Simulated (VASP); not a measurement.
# Be (P6_3/mmc) in VASP: notebook, part 2 of 2

VASP 6.6.1. The steps go on from the part before.

## (3) Single point, PBEsol

This run uses another cell than the first one, of 7.30 Å³/atom.

Input file INCAR:

```
PREC = Accurate ; ENCUT = 520
EDIFF = 1E-7 ; ISMEAR = -1
SIGMA = 0.1 ; LREAL = F
LASPH = T ; NELM = 60
ALGO = Normal ; ISIF = 2
LWAVE = F ; LCHARG = F
GGA = PS ; NBANDS = 9
```

Input file KPOINTS:

```
Automatic mesh
0
Gamma
  24 24 14
```

Input file POSCAR:

```
Be
1.0
    2.2011417586      0.0000000000      0.0000000000
   -1.1005708793      1.9062446803      0.0000000000
    0.0000000000      0.0000000000      3.4779797225
Be
2
Direct
    0.3333333333      0.6666666667      0.2500000000
    0.6666666667      0.3333333333      0.7500000000
```

Potentials or basis: VASP PAW PBE potentials, release 64 (Be).

Started as:

```sh
$ cat potpaw_PBE.64/Be/POTCAR > POTCAR
$ mpirun -np 1 vasp_std > vasp.out
```

OUTCAR:

```text
PREC = Accurate
   ENCUT = 520
   EDIFF = 1E-7
   ISMEAR = -1
   LREAL = F
   LASPH = T
   NELM = 60
   ISIF = 2
   GGA = PS

 ion  position               nearest neighbor table
   1  0.333  0.667  0.250-   2 2.15   2 2.15   2 2.15   2 2.15   2 2.15   2 2.15
   2  0.667  0.333  0.750-   1 2.15   1 2.15   1 2.15   1 2.15   1 2.15   1 2.15

  LATTYP: Found a hexagonal cell.
 ALAT       =     2.2011417586
 C/A-ratio  =     1.5800798422

  Lattice vectors:

[... 475 lines left out ...]

------------------------ aborting loop because EDIFF is reached ----------------------------------------

  FORCE on cell =-STRESS in cart. coord.  units (eV):
  Direction    XX          YY          ZZ          XY          YZ          ZX
  --------------------------------------------------------------------------------------
  -------------------------------------------------------------------------------------
  Total        0.9477607      0.9477607      0.9539510      0.0000000      0.0000000     -0.0000000
  in kB      104.0532333    104.0532333    104.7328567      0.0000000      0.0000000     -0.0000000
  external PRESSURE =     104.2797744 kB  Pullay stress =       0.0000000 kB

 VOLUME and BASIS-vectors are now :
 -----------------------------------------------------------------------------
  energy-cutoff  :      520.00
  volume of cell :       14.59
      direct lattice vectors                 reciprocal lattice vectors
     2.201141759  0.000000000  0.000000000     0.454309676  0.262295814  0.000000000
    -1.100570879  1.906244680  0.000000000     0.000000000  0.524591628  0.000000000
     0.000000000  0.000000000  3.477979723     0.000000000  0.000000000  0.287523240

 POSITION                                       TOTAL-FORCE (eV/Angst)
 -----------------------------------------------------------------------------------
     -0.00000      1.27083      0.86949         0.000000      0.000000      0.000000
      1.10057      0.63541      2.60848        -0.000000     -0.000000      0.000000
 -----------------------------------------------------------------------------------
    total drift:                                0.000000     -0.000000      0.000000

  FREE ENERGIE OF THE ION-ELECTRON SYSTEM (eV)
  ---------------------------------------------------
  free  energy   TOTEN  =        -7.9627317398 eV

  energy  without entropy=       -7.9573288217  energy(sigma->0) =       -7.96003028
```

It took 18 s on 1 thread of Intel Xeon 6975P-C (Granite Rapids), shared host; peak memory 0.15 GiB.

What came out:

| Quantity | Value |
| --- | --- |
| Free energy | -7.9627 eV |
| Pressure | 10.4 GPa |
| Band gap on the k mesh | zero (bands 2 and 3 overlap by 2.15 eV) |

Levels at points of the mesh, in eV from the Fermi level:
```
           k point  band 1  band 2  band 3  band 4  band 5  band 6
(0.00, 0.00, 0.00)  -11.77   -4.77    1.37   17.12   17.12   20.11
(0.50, 0.00, 0.00)   -5.30   -3.18    3.83    6.78    7.28   10.05
(0.00, 0.00, 0.50)   -9.56   -9.56   11.30   11.30   18.87   18.87
(0.50, 0.00, 0.50)   -3.87   -3.87    1.87    1.87   12.81   12.81
```

Caveat: the cell stands under pressure; the PAW data sets were made with another functional, which shifts forces and pressure a little.

## (4) Single point, PBEsol

This run uses another cell than the first one, of 7.44 Å³/atom.

Input file INCAR:

```
ALGO = Normal
EDIFF = 1E-6
ENCUT = 520
GGA = PS
ISIF = 2
ISMEAR = -1
LASPH = True
LCHARG = False
LREAL = False
LWAVE = False
NBANDS = 9
NELM = 60
PREC = Accurate
SIGMA = 0.1
```

Input file KPOINTS:

```
k-points
0
Gamma
  24 24 14
```

Input file POSCAR:

```
Be
1.0
    2.2163488714      0.0000000000      0.0000000000
   -1.1081744357      1.9194144263      0.0000000000
    0.0000000000      0.0000000000      3.4990011152
Be
2
Direct
    0.3333333333      0.6666666667      0.2500000000
    0.6666666667      0.3333333333      0.7500000000
```

Started as:

```sh
$ cat potpaw_PBE.64/Be/POTCAR > POTCAR
$ mpirun -np 1 vasp_std > vasp.out
```

Wall time 16 s (1 thread of Intel Xeon 6975P-C (Granite Rapids), shared host); peak memory 0.16 GiB.

It converged, with:

```yaml
Free_energy: -7.9789 eV
Pressure: 7.4 GPa
Band_gap_on_the_k_mesh: zero (bands 2 and 3 overlap by 2.11 eV)
```

Levels at points of the mesh, in eV from the Fermi level:
| k point | band 1 | band 2 | band 3 | band 4 | band 5 | band 6 | band 7 |
| --- | --- | --- | --- | --- | --- | --- | --- |
| (0.00, 0.00, 0.00) | -11.66 | -4.69 | 1.31 | 16.84 | 16.84 | 19.79 | 19.79 |
| (0.50, 0.00, 0.00) | -5.23 | -3.16 | 3.78 | 6.71 | 7.15 | 9.89 | 10.64 |
| (0.00, 0.00, 0.50) | -9.46 | -9.46 | 11.16 | 11.16 | 18.56 | 18.56 | 18.56 |
| (0.50, 0.00, 0.50) | -3.81 | -3.81 | 1.80 | 1.80 | 12.61 | 12.61 | 16.12 |

Caveat: the cell stands under pressure; the PAW data sets were made with another functional, which shifts forces and pressure a little.

## (5) Single point, PBEsol

This run uses another cell than the first one, of 7.60 Å³/atom.

Input file INCAR:

```
  ALGO = Normal
  EDIFF = 1E-6
  ENCUT = 520
  GGA = PS
  ISIF = 2
  ISMEAR = -1
  LASPH = T
  LCHARG = T
  LELF = T
  LREAL = F
  LVHAR = T
  LWAVE = F
  NBANDS = 9
  NELM = 80
  PREC = Accurate
  SIGMA = 0.1
```

KPOINTS is that of step 4.

Input file POSCAR:

```
Be
1.0
    2.2327287951      0.0000000000      0.0000000000
   -1.1163643975      1.9335998563      0.0000000000
    0.0000000000      0.0000000000      3.5215119026
Be
2
Direct
    0.3333333333      0.6666666667      0.2500000000
    0.6666666667      0.3333333333      0.7500000000
```

Started as:

```sh
$ cat potpaw_PBE.64/Be/POTCAR > POTCAR
$ mpirun -np 1 vasp_std > vasp.out
```

Wall time 25 s (1 thread of Intel Xeon 6975P-C (Granite Rapids), shared host); peak memory 0.16 GiB.

The run converged. Its results:

```
Free energy            : -7.9906 eV
Pressure               : 4.4 GPa
Band gap on the k mesh : zero (bands 2 and 3 overlap by 2.09 eV)
```

Levels at points of the mesh, in eV from the Fermi level:
```
           k point  band 1  band 2  band 3  band 4  band 5  band 6
(0.00, 0.00, 0.00)  -11.54   -4.60    1.25   16.54   16.54   19.46
(0.50, 0.00, 0.00)   -5.15   -3.15    3.73    6.63    7.01    9.72
(0.00, 0.00, 0.50)   -9.36   -9.36   11.01   11.01   18.24   18.24
(0.50, 0.00, 0.50)   -3.74   -3.74    1.73    1.73   12.40   12.40
```

Caveat: the cell stands under pressure; the PAW data sets were made with another functional, which shifts forces and pressure a little.

## (6) Summary

```csv
cell,gap on the mesh (eV),pressure (GPa)
"a = 2.178, b = 2.178, c = 3.445 Å, angles 90.0, 90.0, 120.0°, 2 atoms",none,15.5
"a = 2.201, b = 2.201, c = 3.478 Å, angles 90.0, 90.0, 120.0°, 2 atoms",none,10.4
"a = 2.216, b = 2.216, c = 3.499 Å, angles 90.0, 90.0, 120.0°, 2 atoms",none,7.4
"a = 2.233, b = 2.233, c = 3.522 Å, angles 90.0, 90.0, 120.0°, 2 atoms",none,4.4
```

Alike in all rows: task single point; level PBEsol; potentials or basis VASP PAW PBE potentials, release 64 (Be); no spin polarisation; k mesh 24 × 24 × 14; cutoff (eV) 520; smearing fermi-dirac 0.1 eV.

Caveats: the cell stands under pressure; the PAW data sets were made with another functional, which shifts forces and pressure a little.

Absolute energies hang on the potentials; compare differences alone.
